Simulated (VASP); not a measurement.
# TaTeSe in VASP: notebook

The runs below take TaTeSe through single point, with PBE+D3(BJ).

All numbers are computed with VASP 6.6.1; they aren't measurements. Logs are shortened: lines on timing, memory, paths and dates and some standing lists are left out, and cuts for length are marked.

## (1) The cell of the first run

The cell holds a slab with vacuum, 3 atoms: a = 3.455 Å, b = 3.455 Å, c = 32.000 Å, α = 90.00°, β = 90.00°, γ = 120.00°.

## (2) Single point, PBE+D3(BJ)

INCAR reads:

```
SYSTEM = TaTeSe
ALGO     = Normal         ! electronic algorithm
DIPOL    = 0.5 0.5 0.500
EDIFF    = 1E-6           ! SCF threshold, eV
ENCUT    = 400            ! plane-wave cutoff, eV
GGA      = PE             ! functional
GGA_COMPAT= .False.      
IDIPOL   = 3            
ISIF     = 2              ! what is computed and relaxed
ISMEAR   = 0              ! smearing method
IVDW     = 12             ! dispersion correction
LASPH    = .True.         ! aspherical terms in the spheres
LCHARG   = .False.        ! write CHGCAR
LDIPOL   = .True.       
LREAL    = .False.        ! projectors in reciprocal space
LWAVE    = .False.        ! write WAVECAR
NBANDS   = 18             ! bands
NELM     = 120            ! most SCF steps
NELMDL   = -8           
PREC     = Accurate       ! precision mode
SIGMA    = 0.1            ! smearing width, eV
```

KPOINTS reads:

```
k-points
0
Gamma
  15 15 1
  0 0 0
```

POSCAR reads:

```
TaTeSe
1.0
    3.4550000000      0.0000000000      0.0000000000
   -1.7275000000      2.9921177701      0.0000000000
    0.0000000000      0.0000000000     32.0000000000
Ta Se Te
1 1 1
Direct
    0.0000000000      0.0000000000      0.5033278924
    0.3333333333      0.6666666667      0.5550123340
    0.6666666667      0.3333333333      0.4418248340
```

Potentials or basis: VASP PAW PBE potentials, release 64 (Ta_pv, Se, Te).

Run with:

```bash
$ cat potpaw_PBE.64/Ta_pv/POTCAR potpaw_PBE.64/Se/POTCAR potpaw_PBE.64/Te/POTCAR > POTCAR
$ mpirun -np 1 vasp_std > vasp.out
```

OUTCAR:

```text
SYSTEM = TaTeSe
   EDIFF = 1E-6
   ENCUT = 400
   GGA = PE
   ISIF = 2
   ISMEAR = 0
   IVDW = 12
   LASPH = .True.
   LREAL = .False.
   NELM = 120
   NELMDL = -8
   PREC = Accurate
 IVDW          = 12

 ion  position               nearest neighbor table
   1  0.000  0.000  0.503-   2 2.59   2 2.59   2 2.59   3 2.80   3 2.80   3 2.80
   2  0.333  0.667  0.555-   1 2.59   1 2.59   1 2.59
   3  0.667  0.333  0.442-   1 2.80   1 2.80   1 2.80

  LATTYP: Found a hexagonal cell.
 ALAT       =     3.4550000000
 C/A-ratio  =     9.2619392185

  Lattice vectors:

 A1 = (   3.4550000000,   0.0000000000,   0.0000000000)
 A2 = (  -1.7275000000,   2.9921177701,   0.0000000000)
 A3 = (   0.0000000000,   0.0000000000,  32.0000000000)

Analysis of symmetry for initial positions (statically):
=====================================================================
 Subroutine PRICEL returns:
 Original cell was already a primitive cell.

 Routine SETGRP: Setting up the symmetry group for a
 hexagonal supercell.

 Subroutine GETGRP returns: Found  6 space group operations
 (whereof  6 operations were pure point group operations)
 out of a pool of 24 trial point group operations.

The static configuration has the point symmetry C_3v.

Analysis of symmetry for dynamics (positions and initial velocities):
=====================================================================
 Subroutine PRICEL returns:
 Original cell was already a primitive cell.

 Routine SETGRP: Setting up the symmetry group for a
 hexagonal supercell.

 Subroutine GETGRP returns: Found  6 space group operations
 (whereof  6 operations were pure point group operations)
 out of a pool of 24 trial point group operations.

The dynamic configuration has the point symmetry C_3v.

 Subroutine INISYM returns: Found  6 space group operations
 (whereof  6 operations are pure point group operations),
 and found     1 'primitive' translations

----------------------------------------------------------------------------------------

                                     Primitive cell

  volume of cell :     330.8085

  direct lattice vectors                    reciprocal lattice vectors
     3.455000000  0.000000000  0.000000000     0.289435601  0.167105722  0.000000000
    -1.727500000  2.992117770  0.000000000     0.000000000  0.334211444  0.000000000
     0.000000000  0.000000000 32.000000000     0.000000000  0.000000000  0.031250000

  length of vectors
     3.455000000  3.455000000 32.000000000     0.334211444  0.334211444  0.031250000

  position of ions in fractional coordinates (direct lattice)
     0.000000000  0.000000000  0.503327892
     0.333333333  0.666666667  0.555012334
     0.666666667  0.333333333  0.441824834

  ion indices of the primitive-cell ions
   primitive index   ion index
                 1           1
                 2           2
                 3           3

----------------------------------------------------------------------------------------

 KPOINTS: k-points

Automatic generation of k-mesh.
 Grid dimensions read from file:
 generate k-points for:   15   15    1

 Generating k-lattice:

  Cartesian coordinates                     Fractional coordinates (reciprocal lattice)
     0.019295707  0.011140381  0.000000000     0.066666667  0.000000000  0.000000000
     0.000000000  0.022280763  0.000000000     0.000000000  0.066666667  0.000000000
     0.000000000  0.000000000  0.031250000     0.000000000  0.000000000  1.000000000

  Length of vectors
     0.022280763  0.022280763  0.031250000

  Shift w.r.t. Gamma in fractional coordinates (k-lattice)
     0.000000000  0.000000000  0.000000000

 Subroutine IBZKPT returns following result:
 ===========================================

 Found     27 irreducible k-points:

 Following reciprocal coordinates:
            Coordinates               Weight
  0.000000  0.000000  0.000000      1.000000
  0.066667  0.000000  0.000000      6.000000
  0.133333  0.000000  0.000000      6.000000
  0.200000  0.000000  0.000000      6.000000
  0.266667  0.000000  0.000000      6.000000
  0.333333  0.000000  0.000000      6.000000
[... 16 lines left out ...]
  0.333333  0.200000  0.000000     12.000000
  0.400000  0.200000  0.000000      6.000000
 [... further k-points ...]
   k-points           NKPTS =     27   k-points in BZ     NKDIM =     27   number of bands    NBANDS=     18
   number of dos      NEDOS =    301   number of ions     NIONS =      3
   total plane-waves  NPLWV = 120960
   dimension x,y,z NGX =    24 NGY =   24 NGZ =  210
   dimension x,y,z NGXF=    48 NGYF=   48 NGZF=  420
   ions per type =               1   1   1
   NGX,Y,Z   is equivalent  to a cutoff of  11.55, 11.55, 10.91 a.u.
   NGXF,Y,Z  is equivalent  to a cutoff of  23.10, 23.10, 21.82 a.u.
 SYSTEM =  TaTeSe
   PREC   = accura    normal or accurate (medium, high low for compatibility)
   ISTART =      0    job   : 0-new  1-cont  2-samecut
   ICHARG =      2    charge: 1-file 2-atom 10-const
   ISPIN  =      1    spin polarized calculation?
   LNONCOLLINEAR =      F non collinear calculations
   LSORBIT =      F    spin-orbit coupling
   LASPH  =      T    aspherical Exc in radial PAW
   ENCUT  =  400.0 eV  29.40 Ry    5.42 a.u.   5.63  5.63 52.18*2*pi/ulx,y,z
   NELM   =    120;   NELMIN=  2; NELMDL= -8     # of ELM steps
   EDIFF  = 0.1E-05   stopping-criterion for ELM
   LREAL  =      F    real-space projection
   EDIFFG = 0.1E-04   stopping-criterion for IOM
   NSW    =      0    number of steps for IOM
   IBRION =     -1    ionic relax: 0-MD 1-quasi-New 2-CG
   NFREE  =      0    steps in history (QN), initial steepest desc. (CG)
   ISIF   =      2    stress and relaxation
   ISYM   =      2    0-nonsym 1-usesym 2-fastsym
   POTIM  = 0.5000    time-step for ionic-motion
   TEBEG  =    0.0;   TEEND  =   0.0 temperature during run
   PSTRESS=    0.0 pullay stress
   NELECT =      23.0000    total number of electrons
   NUPDOWN=      -1.0000    fix difference up-down
   EMIN   =  10.00;   EMAX   =-10.00  energy-range for DOS
   EFERMI =   0.00;   METHOD = LEGACY
   ISMEAR =     0;   SIGMA  =   0.10  broadening in eV -4-tet -1-fermi 0-gaus
   EFERMI_NEDOS =   21; number of points for ismear=-14 and -15
   IALGO  =     38    algorithm
   IMIX   =      4    mixing-type and parameters
     AMIX     =   0.40;   BMIX     =  1.00
     AMIX_MAG =   1.60;   BMIX_MAG =  1.00
  volume/ion in A,a.u.               =     110.27       744.14
  Fermi-wavevector in a.u.,A,eV,Ry     =   0.673171  1.272108  6.165600  0.453159
  Thomas-Fermi vector in A             =   1.749510
   LORBIT       =      0    0 simple, 1 ext, 2 COOP (PROOUT), +10 PAW based schemes
   GGA     = PE    functional components
   LHFCALC =     F    Hartree Fock is set to
   AEXX    =    0.0000 exact exchange contribution
   IVDW    =    12    specifies the selected vdW correction
   LEPSILON=     F    determine dielectric tensor
   LRPA    =     F    only Hartree local field effects (RPA)
 non-spin polarized calculation
 Gauss-broadening in eV      SIGMA  =   0.10
  energy-cutoff  :      400.00
  volume of cell :      330.81
 maximum number of plane-waves:      6059
 NGX is ok and might be reduce to    24
   NGX = 11   NGY = 11   NGZ =105

 number of electron      22.9999990 magnetization

 dipolmoment           0.000000      0.000000      0.034353 electrons x Angstroem

 Free energy of the ion-electron system (eV)
  ---------------------------------------------------
  ext. energy  EPLUGINS =         0.00000000
  ---------------------------------------------------
  free energy    TOTEN  =       -19.96752351 eV

  energy without entropy =      -19.95308070  energy(sigma->0) =      -19.96030210

 E-fermi :  -2.1803     XC(G=0):  -2.5959

 val. band max:       -2.1929304973   @ k =   0.3333   0.1333   0.0000
 cond. band min:      -2.1771999523   @ k =   0.1333   0.0667   0.0000
 fundamental gap:      0.0157305450
 Fermi energy:        -2.1803384248

 k-point     1 :       0.0000    0.0000    0.0000
  band No.  band energies     occupation
      1     -37.1506      2.00000
      2     -37.1506      2.00000
      3     -37.1480      2.00000
      4     -16.4001      2.00000
      5     -14.9806      2.00000
      6      -8.2212      2.00000
[... 10 lines left out ...]
     17       1.9963      0.00000
     18       2.0242      0.00000

 k-point     2 :       0.0667    0.0000    0.0000
  band No.  band energies     occupation
      1     -37.1593      2.00000
      2     -37.1526      2.00000
      3     -37.1462      2.00000
      4     -16.3464      2.00000
      5     -14.9347      2.00000
      6      -8.1384      2.00000
[... 10 lines left out ...]
     17       1.9299      0.00000
     18       2.1564      0.00000

 k-point     3 :       0.1333    0.0000    0.0000
  band No.  band energies     occupation
      1     -37.1838      2.00000
      2     -37.1583      2.00000
      3     -37.1413      2.00000
      4     -16.1928      2.00000
      5     -14.7967      2.00000
      6      -7.8983      2.00000
[... 10 lines left out ...]
     17       1.8157      0.00000
     18       2.4050      0.00000

 k-point     4 :       0.2000    0.0000    0.0000
  band No.  band energies     occupation
      1     -37.2195      2.00000
      2     -37.1667      2.00000
      3     -37.1341      2.00000
      4     -15.9623      2.00000
      5     -14.5657      2.00000
      6      -7.5335      2.00000
[... 375 lines left out ...]
      4     -15.1717      2.00000
      5     -13.3903      2.00000
      6      -7.3999      2.00000
[... 10 lines left out ...]
     17       3.2514      0.00000
     18       3.9508      0.00000

 k-point    23 :       0.3333    0.2000    0.0000
  band No.  band energies     occupation
      1     -37.3197      2.00000
      2     -37.2352      2.00000
      3     -37.1063      2.00000
      4     -15.0373      2.00000
      5     -13.0784      2.00000
      6      -7.8633      2.00000
[... 10 lines left out ...]
     17       3.0957      0.00000
     18       3.9685      0.00000

 k-point    24 :       0.4000    0.2000    0.0000
  band No.  band energies     occupation
      1     -37.3235      2.00000
      2     -37.2398      2.00000
      3     -37.1049      2.00000
      4     -14.9894      2.00000
      5     -12.9517      2.00000
      6      -8.0498      2.00000
[... 10 lines left out ...]
     17       3.1527      0.00000
     18       3.8301      0.00000

 [... further k-points ...]

------------------------ aborting loop because EDIFF is reached ----------------------------------------

 vacuum level on the upper side and lower side of the slab       (xc-potential included)         0.288        -0.302

 Edisp (eV)   -1.06582

 E8    (eV) :    -0.5261

  FORCE on cell =-STRESS in cart. coord.  units (eV):
  Direction    XX          YY          ZZ          XY          YZ          ZX
  --------------------------------------------------------------------------------------
  -------------------------------------------------------------------------------------
  Total       1.12981     1.12981    -0.45484     0.00000     0.00000    -0.00000
  in kB       5.47193     5.47193    -2.20288     0.00000     0.00000    -0.00000
  external pressure =        2.91 kB  Pullay stress =        0.00 kB

 VOLUME and BASIS-vectors are now :
 -----------------------------------------------------------------------------
  energy-cutoff  :      400.00
  volume of cell :      330.81
      direct lattice vectors                 reciprocal lattice vectors
     3.455000000  0.000000000  0.000000000     0.289435601  0.167105722  0.000000000
    -1.727500000  2.992117770  0.000000000     0.000000000  0.334211444  0.000000000
     0.000000000  0.000000000 32.000000000     0.000000000  0.000000000  0.031250000

 POSITION                                       TOTAL-FORCE (eV/Angst)
 -----------------------------------------------------------------------------------
      0.00000      0.00000     16.10649         0.000000     -0.000000     -0.237704
     -0.00000      1.99475     17.76039         0.000000     -0.000000      0.009882
      1.72750      0.99737     14.13839        -0.000000      0.000000      0.227821
 -----------------------------------------------------------------------------------
    total drift:                                0.000000      0.000000     -0.000171

  FREE ENERGIE OF THE ION-ELECTRON SYSTEM (eV)
  ---------------------------------------------------
  free  energy   TOTEN  =       -21.0333409707 eV

  energy  without entropy=      -21.0188981575  energy(sigma->0) =      -21.02611956

 vacuum level on the upper side and lower side of the slab         2.560         1.959
```

It took 3.4 min on 1 thread of Intel Xeon 8481C, shared host; peak memory 0.43 GiB.

What came out:

```
Free energy                : -21.0333 eV
Largest force              : 0.238 eV/Å
Band gap on the k mesh     : zero (an odd number of electrons rules out a gap without spin polarisation)
Dispersion energy per atom : -0.355 eV
```

Forces in eV/Å, atoms in the order of the input:
```
Ta   0.000  0.000 -0.238
Se   0.000  0.000  0.010
Te   0.000  0.000  0.228
```

Caveat: spin-orbit coupling is left out, which moves the levels of the heavy elements; an odd number of electrons without spin polarisation forces a metal; a magnetic or distorted state may lie lower.

[end of part 1 of 2]

The gap in the log of VASP goes by the Fermi energy; the results here count the filled bands.